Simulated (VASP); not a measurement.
Write the native input for VASP 6.6.1 that does the following.

* Task: single point
* Functional: PBE
* Potentials or basis: VASP PAW PBE potentials, release 64 (Hg, Te)
* Cutoff: 520 eV
* k mesh: 10 × 10 × 8
* Occupations: gaussian, width 0.15 eV
* Spin: no spin polarisation
* Dipole correction: no
* Further INCAR settings: ALGO = Normal; EDIFF = 1e-06; NBANDS = 26

The structure of HgTe lies in POSCAR:

```
HgTe
1.0
    2.9664296394     -3.4783879297      0.0000000000
    2.9664296394      3.4783879297      0.0000000000
    0.0000000000      0.0000000000      5.8781768394
Hg Te
2 2
Direct
    0.3319444959      0.6680555041      0.7500000000
    0.6680555041      0.3319444959      0.2500000000
    0.7733857933      0.2623696535      0.7500000000
    0.2318767875      0.8038786593      0.2500000000
```

This cell differs from its parent crystal: all Te atoms moved +0.150 Å, as atom 3 along Cartesian [1 1 0].

One way to write it, as run:

INCAR

```
SYSTEM = HgTe
PREC = Accurate ; ENCUT = 520
EDIFF = 1E-6 ; ISMEAR = 0
SIGMA = 0.15 ; LREAL = .FALSE.
LASPH = .TRUE. ; NELM = 60
ALGO = Normal ; ISIF = 2
LWAVE = .FALSE. ; LCHARG = .TRUE.
GGA = PE ; LELF = .TRUE.
LVHAR = .TRUE. ; NBANDS = 26
```

KPOINTS

```
regular mesh
0
G
  10 10 8
  0 0 0
```

Potentials or basis: VASP PAW PBE potentials, release 64 (Hg, Te).

The run is started by

```sh
$ cat potpaw_PBE.64/Hg/POTCAR potpaw_PBE.64/Te/POTCAR > POTCAR
$ mpirun -np 1 vasp_std > vasp.out
```

Results of the run:

| Item | Value |
| --- | --- |
| Pressure | 0.4 GPa |
| Largest force | 0.332 eV/Å |
| Band gap on the k mesh | zero (band 18 reaches 4.24 eV, above the bottom of band 19 at 2.10 eV) |

Caveat: the cell differs from its parent crystal (all Te atoms moved +0.150 Å, as atom 3 along Cartesian [1 1 0]); spin-orbit coupling is left out, which moves the levels of the heavy elements.

It took 9.8 min on 1 thread of Intel(R) Xeon(R) Platinum 8488C (Sapphire Rapids) (shared host), peak memory 0.76 GiB.
